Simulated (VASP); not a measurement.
# LaMgSi (P1) in VASP: single point with r2SCAN

Aim: the single point of LaMgSi with r2SCAN.

All numbers are computed with VASP 6.6.1; they aren't measurements. Logs are shortened: lines on timing, memory, paths and dates and some standing lists are left out, and cuts for length are marked.

**1. The cell of the first run**

The typed cell holds 9 atoms: a = 7.337 Å, b = 7.323 Å, c = 4.451 Å, α = 89.31°, β = 90.23°, γ = 60.33°.

**2. Single point, r2SCAN**

The input, POSCAR:

```
LaMgSi
1.0
    3.6897377100      6.3412928000     -0.0146798900
   -3.6763823400      6.3335829300      0.0438835000
   -0.0354808300      0.0102147500      4.4507423800
Si Mg La
3 3 3
Direct
    0.6631060000      0.6535170000      0.4825060000
    0.3488550000      0.3176620000      0.5332270000
    0.9971410000      0.0031050000      0.9953440000
    0.7585120000      0.2469580000      0.4913550000
    0.2488910000      0.9914480000      0.4943700000
    0.0015240000      0.7493750000      0.4976880000
    0.4215350000      0.5816120000      0.0169610000
    0.5786690000      0.9959820000      0.0038020000
    0.9936050000      0.4475570000      0.9955010000
```

The input, INCAR.step1:

```
ALGO = Normal
EDIFF = 1E-4
ENCUT = 520
GGA = PE
ISMEAR = -1
LASPH = True
LCHARG = False
LREAL = False
LWAVE = True
NBANDS = 36
NELM = 100
PREC = Accurate
SIGMA = 0.1
```

The input, INCAR.step2:

```
ALGO = Normal
EDIFF = 1E-6
ENCUT = 520
ISIF = 2
ISMEAR = -1
ISTART = 1
LASPH = True
LCHARG = False
LMIXTAU = True
LREAL = False
LWAVE = False
METAGGA = R2SCAN
NBANDS = 36
NELM = 100
PREC = Accurate
SIGMA = 0.1
```

The input, KPOINTS:

```
Automatic mesh
0
Gamma
  3 3 4
  0.5 0 0
```

Potentials or basis: VASP PAW PBE potentials, release 64 (Si, Mg, La).

Run with:

```
cat potpaw_PBE.64/Si/POTCAR potpaw_PBE.64/Mg/POTCAR potpaw_PBE.64/La/POTCAR > POTCAR
cp INCAR.step1 INCAR
mpirun -np 1 vasp_std > vasp.out
cp INCAR.step2 INCAR
mpirun -np 1 vasp_std > vasp.out
```

OUTCAR:

```text
EDIFF = 1E-6
   ENCUT = 520
   ISIF = 2
   ISMEAR = -1
   ISTART = 1
   LASPH = True
   LREAL = False
   METAGGA = R2SCAN
   NELM = 100
   PREC = Accurate

 ion  position               nearest neighbor table
   1  0.663  0.654  0.483-   4 2.70   5 2.81   6 2.90   7 2.94   9 3.06   8 3.09   9 3.10   7 3.16
                             8 3.27
   2  0.349  0.318  0.533-   4 2.79   5 2.83   6 2.92   8 2.95   9 3.09   7 3.13   8 3.19   7 3.20
                             9 3.30
   3  0.997  0.003  0.995-   4 2.84   4 2.86   5 2.86   5 2.88   6 2.88   6 2.90   8 3.10   7 3.12
                             9 3.24
   4  0.759  0.247  0.491-   1 2.70   2 2.79   3 2.84   3 2.86   5 3.13   6 3.17   7 3.23   7 3.43
                             8 3.51   9 3.53   8 3.56   9 3.57
   5  0.249  0.991  0.494-   1 2.81   2 2.83   3 2.86   3 2.88   6 3.10   4 3.13   8 3.28   8 3.32
                             7 3.40   7 3.47   9 3.63
   6  0.002  0.749  0.498-   3 2.88   1 2.90   3 2.90   2 2.92   5 3.10   9 3.13   4 3.17   9 3.18
                             7 3.46   8 3.47   7 3.53   8 3.55
   7  0.422  0.582  0.017-   1 2.94   3 3.12   2 3.13   1 3.16   2 3.20   4 3.23   5 3.40   4 3.43
                             6 3.46   5 3.47   6 3.53
   8  0.579  0.996  0.004-   2 2.95   1 3.09   3 3.10   2 3.19   1 3.27   5 3.28   5 3.32   6 3.47
                             4 3.51   6 3.55   4 3.56   9 3.65
   9  0.994  0.448  0.996-   1 3.06   2 3.09   1 3.10   6 3.13   6 3.18   3 3.24   2 3.30   4 3.53
                             4 3.57   5 3.63   8 3.65

  LATTYP: Found a triclinic cell.
 ALAT       =     7.3233862115
 B/A-ratio  =     1.7307453196
 C/A-ratio  =     1.1834740553
 COS(alpha) =     0.0005879253
 COS(beta)  =     0.4320777085
 COS(gamma) =     0.8643255702

  Lattice vectors:

 A1 = (   3.6763823400,  -6.3335829300,  -0.0438835000)
 A2 = (  -0.0133553700, -12.6748757300,  -0.0292036100)
 A3 = (   7.4016008800,  -0.0025048800,  -4.5093057700)

Analysis of symmetry for initial positions (statically):
=====================================================================
 Subroutine PRICEL returns:
 Original cell was already a primitive cell.

 Routine SETGRP: Setting up the symmetry group for a
 triclinic supercell.

 Subroutine GETGRP returns: Found  1 space group operations
 (whereof  1 operations were pure point group operations)
 out of a pool of  2 trial point group operations.

The static configuration has the point symmetry C_1 .

[... 125 lines left out ...]
   NFREE  =      0    steps in history (QN), initial steepest desc. (CG)
   ISIF   =      2    stress and relaxation
   ISYM   =      2    0-nonsym 1-usesym 2-fastsym
   POTIM  = 0.5000    time-step for ionic-motion
   TEBEG  =    0.0;   TEEND  =   0.0 temperature during run
   PSTRESS=    0.0 pullay stress
   NELECT =      51.0000    total number of electrons
   NUPDOWN=      -1.0000    fix difference up-down
   EMIN   =  10.00;   EMAX   =-10.00  energy-range for DOS
   EFERMI =   0.00;   METHOD = LEGACY
   ISMEAR =    -1;   SIGMA  =   0.10  broadening in eV -4-tet -1-fermi 0-gaus
   EFERMI_NEDOS =   21; number of points for ismear=-14 and -15
   IALGO  =     38    algorithm
   IMIX   =      4    mixing-type and parameters
     AMIX     =   0.40;   BMIX     =  1.00
     AMIX_MAG =   1.60;   BMIX_MAG =  1.00
  volume/ion in A,a.u.               =      23.08       155.78
  Fermi-wavevector in a.u.,A,eV,Ry     =   1.025054  1.937071 14.296123  1.050735
  Thomas-Fermi vector in A             =   2.158874
   LORBIT       =      0    0 simple, 1 ext, 2 COOP (PROOUT), +10 PAW based schemes
   METAGGA = R2SCAN    functional components
   LHFCALC =     F    Hartree Fock is set to
   AEXX    =    0.0000 exact exchange contribution
   IVDW    =     0    specifies the selected vdW correction
   LEPSILON=     F    determine dielectric tensor
   LRPA    =     F    only Hartree local field effects (RPA)
 non-spin polarized calculation
  energy-cutoff  :      520.00
  volume of cell :      207.76
 maximum number of plane-waves:      5617
 NGX is ok and might be reduce to    56
   NGX = 27   NGY = 27   NGZ = 17

 number of electron      51.0000000 magnetization

 Free energy of the ion-electron system (eV)
  ---------------------------------------------------
  ext. energy  EPLUGINS =         0.00000000
  ---------------------------------------------------
  free energy    TOTEN  =      -132.35307059 eV

  energy without entropy =     -132.13456326  energy(sigma->0) =     -132.24381693

 E-fermi :   7.3760     XC(G=0): -10.4209

 val. band max:        7.3449920757   @ k =   0.1667   0.3333   0.0000
 cond. band min:       7.3780268469   @ k =  -0.1667   0.3333   0.0000
 fundamental gap:      0.0330347713
 Fermi energy:         7.3759774187

 k-point     1 :       0.1667    0.0000    0.0000
  band No.  band energies     occupation
      1     -26.5446      2.00000
      2     -26.3967      2.00000
      3     -26.3102      2.00000
      4     -10.4141      2.00000
      5     -10.1994      2.00000
      6     -10.0983      2.00000
[... 730 lines left out ...]
     35       9.5837      0.00000
     36       9.6392      0.00000

------------------------ aborting loop because EDIFF is reached ----------------------------------------

  FORCE on cell =-STRESS in cart. coord.  units (eV):
  Direction    XX          YY          ZZ          XY          YZ          ZX
  --------------------------------------------------------------------------------------
  -------------------------------------------------------------------------------------
  Total        4.5684220      4.8348224      5.0548212      0.0185737     -0.1528190      1.4712757
  in kB       35.2307717     37.2851991     38.9817860      0.1432370     -1.1785101     11.3461888
  external PRESSURE =      37.1659189 kB  Pullay stress =       0.0000000 kB

 VOLUME and BASIS-vectors are now :
 -----------------------------------------------------------------------------
  energy-cutoff  :      520.00
  volume of cell :      207.76
      direct lattice vectors                 reciprocal lattice vectors
     3.689737710  6.341292800 -0.014679890     0.135681416  0.078751195  0.000900898
    -3.676382340  6.333582930  0.043883500    -0.135849463  0.079042293 -0.001264384
    -0.035480830  0.010214750  4.450742380     0.001786969 -0.000519597  0.224697056

 POSITION                                       TOTAL-FORCE (eV/Angst)
 -----------------------------------------------------------------------------------
      0.02699      8.34898      2.16645        -0.152051      0.531103      0.679699
      0.10042      4.22958      2.38207        -0.418301     -0.035529     -0.842207
      3.63246      6.35300      4.41552         0.023788      0.144918      0.013331
      1.87336      6.37909      2.18660         0.435980     -0.144727      0.284766
     -2.74414      7.86276      2.24017        -0.438625     -0.140084      0.155226
     -2.76702      4.76098      2.24794        -0.330863      0.640864      0.032818
     -0.58348      6.35694      0.09482        -0.439124     -0.498604     -0.543052
     -1.52661      9.97768      0.05213         0.260463      0.476286      0.072385
      1.98543      9.14555      4.43577         1.058733     -0.974227      0.147033
 -----------------------------------------------------------------------------------
    total drift:                                0.001915     -0.001051     -0.003153

  FREE ENERGIE OF THE ION-ELECTRON SYSTEM (eV)
  ---------------------------------------------------
  free  energy   TOTEN  =      -132.3530705923 eV

  energy  without entropy=     -132.1345632630  energy(sigma->0) =     -132.24381693
```

OUTCAR.step1:

```text
EDIFF = 1E-4
   ENCUT = 520
   GGA = PE
   ISMEAR = -1
   LASPH = True
   LREAL = False
[... 994 lines left out ...]
     -0.58348      6.35694      0.09482        -0.389306     -0.483915     -0.533959
     -1.52661      9.97768      0.05213         0.243381      0.425616      0.078664
      1.98543      9.14555      4.43577         1.008942     -0.928204      0.147286
 -----------------------------------------------------------------------------------
    total drift:                               -0.003033      0.003332      0.001318

  FREE ENERGIE OF THE ION-ELECTRON SYSTEM (eV)
  ---------------------------------------------------
  free  energy   TOTEN  =       -39.5077421395 eV

  energy  without entropy=      -39.2756888119  energy(sigma->0) =      -39.39171548
```

It took 16 min on 1 thread of Intel Xeon Platinum 8488C (Sapphire Rapids), shared host; peak memory 0.44 GiB.

What came out:

```yaml
Free_energy: -132.3531 eV
Pressure: 3.7 GPa
Largest_force: 1.446 eV/Å
Band_gap_on_the_k_mesh: zero (an odd number of electrons rules out a gap without spin polarisation)
```

Forces on the atoms (eV/Å):
```
Si  -0.152  0.531  0.680
Si  -0.418 -0.036 -0.842
Si   0.024  0.145  0.013
Mg   0.436 -0.145  0.285
Mg  -0.439 -0.140  0.155
Mg  -0.331  0.641  0.033
La  -0.439 -0.499 -0.543
La   0.260  0.476  0.072
La   1.059 -0.974  0.147
```

Levels at points of the mesh, in eV from the Fermi level:
```
           k point  band 22  band 23  band 24  band 25  band 26  band 27  band 28  band 29
(0.50, 0.00, 0.00)    -1.82    -1.50    -1.44    -0.57    -0.35     0.22     0.69     0.80
(0.50, 0.00, 0.50)    -2.27    -1.87    -1.57    -0.30    -0.09     0.23     0.94     1.34
```

Caveat: the cell stands under pressure; the PAW data sets were made with another functional, which shifts forces and pressure a little; spin-orbit coupling is left out, which moves the levels of the heavy elements.
